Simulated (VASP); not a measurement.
# Ta3HN3 in VASP: a series of runs, part 2 of 2

VASP 6.6.1. Earlier steps stand in the parts before.

## Step 4: Single point, PBE, collinear spin

Input file INCAR:

```
SYSTEM = Ta3HN3
PREC = Accurate ; ENCUT = 520
EDIFF = 1E-7 ; ISMEAR = 0
SIGMA = 0.1 ; LREAL = .FALSE.
LASPH = .TRUE. ; NELM = 150
ALGO = Normal ; ISIF = 2
LWAVE = .FALSE. ; LCHARG = .TRUE.
ISPIN = 2 ; MAGMOM = 0 0 0 0 0 0 1
LORBIT = 11 ; LMAXMIX = 4
LDIPOL = .TRUE. ; IDIPOL = 3
DIPOL = 0.5 0.5 0.308 ; GGA = PE
LELF = .TRUE. ; LVHAR = .TRUE.
LVACPOTAV = .TRUE. ; NBANDS = 38
```

Input file KPOINTS:

```
regular mesh
0
G
  9 9 1
  0 0 0
```

Input file POSCAR:

```
Ta3HN3
1.0
    3.1228193035      0.0000000000      0.0000000000
    0.0000000000      3.1228193035      0.0000000000
    0.0000000000      0.0000000000     21.5908392430
Ta N H
3 3 1
Direct
    0.0000000000      0.0000000000      0.1852637572
    0.5000000000      0.5000000000      0.2890369107
    0.0000000000      0.0000000000      0.3832407719
    0.5000000000      0.5000000000      0.1852637572
    0.0000000000      0.0000000000      0.2843927699
    0.5000000000      0.5000000000      0.3978927890
    0.7500000000      0.7500000000      0.4335560623
```

Potentials or basis: VASP PAW PBE potentials, release 64 (Ta_pv, N, H).

Run with:

```sh
> cat potpaw_PBE.64/Ta_pv/POTCAR potpaw_PBE.64/N/POTCAR potpaw_PBE.64/H/POTCAR > POTCAR
> mpirun -np 1 vasp_std > vasp.out
```

OUTCAR:

```text
SYSTEM = Ta3HN3
   PREC = Accurate
   ENCUT = 520
   EDIFF = 1E-7
   ISMEAR = 0
   LREAL = .FALSE.
   LASPH = .TRUE.
   NELM = 150
   ISIF = 2
   ISPIN = 2
   LORBIT = 11
   GGA = PE

 ion  position               nearest neighbor table
   1  0.000  0.000  0.185-   5 2.14   4 2.21   4 2.21   4 2.21   4 2.21   2 3.15   2 3.15   2 3.15
                             2 3.15
   2  0.500  0.500  0.289-   5 2.21   5 2.21   5 2.21   5 2.21   4 2.24   6 2.35   3 3.00   3 3.00
                             3 3.00   3 3.00   1 3.15   1 3.15   1 3.15   1 3.15
   3  0.000  0.000  0.383-   7 1.55   5 2.13   6 2.23   6 2.23   6 2.23   6 2.23   2 3.00   2 3.00
                             2 3.00   2 3.00
   4  0.500  0.500  0.185-   1 2.21   1 2.21   1 2.21   1 2.21   2 2.24
   5  0.000  0.000  0.284-   3 2.13   1 2.14   2 2.21   2 2.21   2 2.21   2 2.21
   6  0.500  0.500  0.398-   3 2.23   3 2.23   3 2.23   3 2.23   2 2.35
   7  0.750  0.750  0.434-   3 1.55

  LATTYP: Found a simple tetragonal cell.
 ALAT       =     3.1228193035
 C/A-ratio  =     6.9138932306

  Lattice vectors:

 A1 = (   3.1228193035,   0.0000000000,   0.0000000000)
 A2 = (   0.0000000000,   3.1228193035,   0.0000000000)
 A3 = (   0.0000000000,   0.0000000000,  21.5908392430)

Analysis of symmetry for initial positions (statically):
=====================================================================
 Subroutine PRICEL returns:
 Original cell was already a primitive cell.

 Routine SETGRP: Setting up the symmetry group for a
 simple tetragonal supercell.

 Subroutine GETGRP returns: Found  2 space group operations
 (whereof  2 operations were pure point group operations)
 out of a pool of 16 trial point group operations.

The static configuration has the point symmetry C_1h.

Analysis of symmetry for dynamics (positions and initial velocities):
=====================================================================
 Subroutine PRICEL returns:
[... 1128 lines left out ...]
     35       4.6413      0.00000
     36       4.9146      0.00000

 [... further k-points ...]

 spin component 2

 k-point     1 :       0.0000    0.0000    0.0000
  band No.  band energies     occupation
      1     -35.9864      1.00000
      2     -35.6570      1.00000
      3     -35.6392      1.00000
      4     -35.5868      1.00000
      5     -35.4590      1.00000
      6     -35.4170      1.00000
[... 925 lines left out ...]
     35       4.6413      0.00000
     36       4.9146      0.00000

 [... further k-points ...]

 [bands above 36 left out]

------------------------ aborting loop because EDIFF is reached ----------------------------------------

  FORCE on cell =-STRESS in cart. coord.  units (eV):
  Direction    XX          YY          ZZ          XY          YZ          ZX
  --------------------------------------------------------------------------------------
  -------------------------------------------------------------------------------------
  Total       -3.7912641     -3.7912641      6.9497434      3.0035703     -2.0583020     -2.0582994
  in kB      -28.8490415    -28.8490415     52.8830043     22.8552068    -15.6623326    -15.6623130
  external PRESSURE =      -1.6050262 kB  Pullay stress =       0.0000000 kB

 VOLUME and BASIS-vectors are now :
 -----------------------------------------------------------------------------
  energy-cutoff  :      520.00
  volume of cell :      210.55
      direct lattice vectors                 reciprocal lattice vectors
     3.122819304  0.000000000  0.000000000     0.320223459  0.000000000  0.000000000
     0.000000000  3.122819304  0.000000000     0.000000000  0.320223459  0.000000000
     0.000000000  0.000000000 21.590839243     0.000000000  0.000000000  0.046315939

 POSITION                                       TOTAL-FORCE (eV/Angst)
 -----------------------------------------------------------------------------------
      0.00000      0.00000      4.00000         0.125666      0.125666      1.314414
      1.56141      1.56141      6.24055         0.055987      0.055987     -0.461674
      0.00000      0.00000      8.27449         2.179544      2.179544     -2.380319
      1.56141      1.56141      4.00000        -0.130552     -0.130552     -1.219369
      0.00000      0.00000      6.14028         0.081161      0.081161     -0.712670
      1.56141      1.56141      8.59084        -0.934514     -0.934514     -1.567700
      2.34211      2.34211      9.36084        -1.377293     -1.377293      5.027316
 -----------------------------------------------------------------------------------
    total drift:                               -0.000007     -0.000007      0.000094

  FREE ENERGIE OF THE ION-ELECTRON SYSTEM (eV)
  ---------------------------------------------------
  free  energy   TOTEN  =       -65.0888069186 eV

  energy  without entropy=      -65.0698235823  energy(sigma->0) =      -65.07931525

 vacuum level on the upper side and lower side of the slab         4.417         3.810

 total charge

# of ion       s       p       d       tot
------------------------------------------
    1        0.282   6.178   2.322   8.782
    2        0.266   6.207   2.484   8.957
    3        0.301   6.228   2.530   9.059
    4        1.238   2.455   0.000   3.693
    5        1.235   2.523   0.000   3.758
    6        1.251   2.422   0.000   3.674
    7        0.597   0.054   0.000   0.651
--------------------------------------------------
tot          5.171  26.067   7.335  38.573

 magnetization (x)

# of ion       s       p       d       tot
------------------------------------------
    1       -0.000  -0.000  -0.000  -0.000
    2       -0.000  -0.000  -0.000  -0.000
    3        0.000  -0.000   0.000   0.000
    4        0.000   0.000   0.000   0.000
    5        0.000   0.000   0.000   0.000
    6        0.000   0.000   0.000   0.000
    7        0.000   0.000   0.000   0.000
--------------------------------------------------
tot          0.000   0.000  -0.000   0.000
```

stdout:

```text
POSCAR found type information on POSCAR TaN H
 POSCAR found :  3 types and       7 ions
 scaLAPACK will be used
 LDA part: xc-table for (Slater+PW92), standard interpolation
 POSCAR, INCAR and KPOINTS ok, starting setup
 FFT: planning ... GRIDC
 FFT: planning ... GRID_SOFT
 FFT: planning ... GRID
 WAVECAR not read
 entering main loop
 -----------------------------------------------------------------------------
|                                                                             |
|           W    W    AA    RRRRR   N    N  II  N    N   GGGG   !!!           |
|           W    W   A  A   R    R  NN   N  II  NN   N  G    G  !!!           |
|           W    W  A    A  R    R  N N  N  II  N N  N  G       !!!           |
|           W WW W  AAAAAA  RRRRR   N  N N  II  N  N N  G  GGG   !            |
|           WW  WW  A    A  R   R   N   NN  II  N   NN  G    G                |
|           W    W  A    A  R    R  N    N  II  N    N   GGGG   !!!           |
|                                                                             |
|     Did not find any points to average over, which means that no vacuum     |
|     field-free region was found. Please increase the size of  your cell     |
|     in the dimension of the dipole correction to obtain accurate            |
|     workfunction values.                                                    |
|                                                                             |
 -----------------------------------------------------------------------------
```

Wall time 18 min (1 thread of AMD EPYC (Zen 4), shared host); peak memory 0.53 GiB.

Results:

* Free energy: -65.0888 eV
* Largest force: 5.391 eV/Å
* Net moment: 0.00 μB per cell
* Valence electrons inside the program's atomic spheres: Ta 8.78, 8.96, 9.06; N 3.69, 3.76, 3.67; H 0.65

Forces in eV/Å, atoms in the order of the input:
```
Ta   0.126  0.126  1.314
Ta   0.056  0.056 -0.462
Ta   2.180  2.180 -2.380
N   -0.131 -0.131 -1.219
N    0.081  0.081 -0.713
N   -0.935 -0.935 -1.568
H   -1.377 -1.377  5.027
```

Levels at points of the mesh, in eV from the Fermi level:
Spin up:
```
           k point  band 20  band 21  band 22  band 23  band 24  band 25  band 26  band 27  band 28  band 29
(0.00, 0.00, 0.00)    -3.68    -3.53    -3.49    -3.42    -2.15    -1.57    -0.84    -0.73     0.39     0.71
```
Spin down:
```
           k point  band 21  band 22  band 23  band 24  band 25  band 26  band 27  band 28
(0.00, 0.00, 0.00)    -3.53    -3.49    -3.42    -2.15    -1.57    -0.84    -0.73     0.39
```

Caveat: spin-orbit coupling is left out, which moves the levels of the heavy elements.

## Step 5: Single point, PBE, collinear spin

Input file INCAR:

```
PREC = Accurate
ENCUT = 520
EDIFF = 1E-7
ISMEAR = 0
SIGMA = 0.1
LREAL = F
LASPH = T
NELM = 150
ALGO = Normal
ISIF = 2
LWAVE = F
LCHARG = F
ISPIN = 2
MAGMOM = 0 0 0 0 0 0 1
LORBIT = 11
LMAXMIX = 4
LDIPOL = T
IDIPOL = 3
DIPOL = 0.5 0.5 0.313
GGA = PE
NBANDS = 38
```

Input file KPOINTS:

```
Automatic mesh
0
Gamma
  9 9 1
```

POSCAR: that of step 4 with these lines changed.

```diff
@@ -14,2 +14,2 @@
     0.5000000000      0.5000000000      0.3978927890
-    0.7500000000      0.7500000000      0.4335560623
+    0.6250000000      0.6250000000      0.4669035386
```

Run with:

```sh
> cat potpaw_PBE.64/Ta_pv/POTCAR potpaw_PBE.64/N/POTCAR potpaw_PBE.64/H/POTCAR > POTCAR
> mpirun -np 1 vasp_std > vasp.out
```

Wall time 26 min (1 thread of Intel Xeon 8481C, shared host); peak memory 0.56 GiB.

The run converged. Its results:

```
Free energy                                           : -65.5218 eV
Largest force                                         : 1.426 eV/Å
Net moment                                            : 0.00 μB per cell
Valence electrons inside the program's atomic spheres : Ta 8.79, 8.96, 8.83; N 3.69, 3.76, 3.65; H 0.42
```

Forces in eV/Å, atoms in the order of the input:
```
Ta  -0.019 -0.019  1.425
Ta  -0.203 -0.203 -0.447
Ta  -0.102 -0.102  1.297
N    0.071  0.071 -1.205
N    0.095  0.095 -0.753
N   -0.266 -0.266  0.597
H    0.425  0.425 -0.915
```

Levels at points of the mesh, in eV from the Fermi level:
Spin up:
```
           k point  band 20  band 21  band 22  band 23  band 24  band 25  band 26  band 27  band 28  band 29
(0.00, 0.00, 0.00)    -3.70    -3.54    -3.52    -3.49    -2.13    -1.39    -0.93    -0.92     0.18     0.50
```
Spin down:
```csv
k point,band 21,band 22,band 23,band 24,band 25,band 26,band 27,band 28
"(0.00, 0.00, 0.00)",-3.54,-3.52,-3.49,-2.13,-1.39,-0.93,-0.92,0.18
```

Caveat: spin-orbit coupling is left out, which moves the levels of the heavy elements.

## Step 6: The runs side by side

```tsv
cell	gap on the mesh (eV)	moment (μB)	largest force (eV/Å)
as given, atomic positions A	none	0.00	4.57
as given, atomic positions B	none	0.04	1.79
as given, atomic positions C	none	0.00	5.39
as given, atomic positions D	none	0.00	1.43
```

Alike in all rows: task single point; level PBE; potentials or basis VASP PAW PBE potentials, release 64 (Ta_pv, N, H); spin collinear; k mesh 9 × 9 × 1; cutoff (eV) 520; smearing gaussian 0.1 eV.

Caveats: spin-orbit coupling is left out, which moves the levels of the heavy elements.

Total energies depend on the potentials used, so only differences within one code and one set of settings carry meaning.
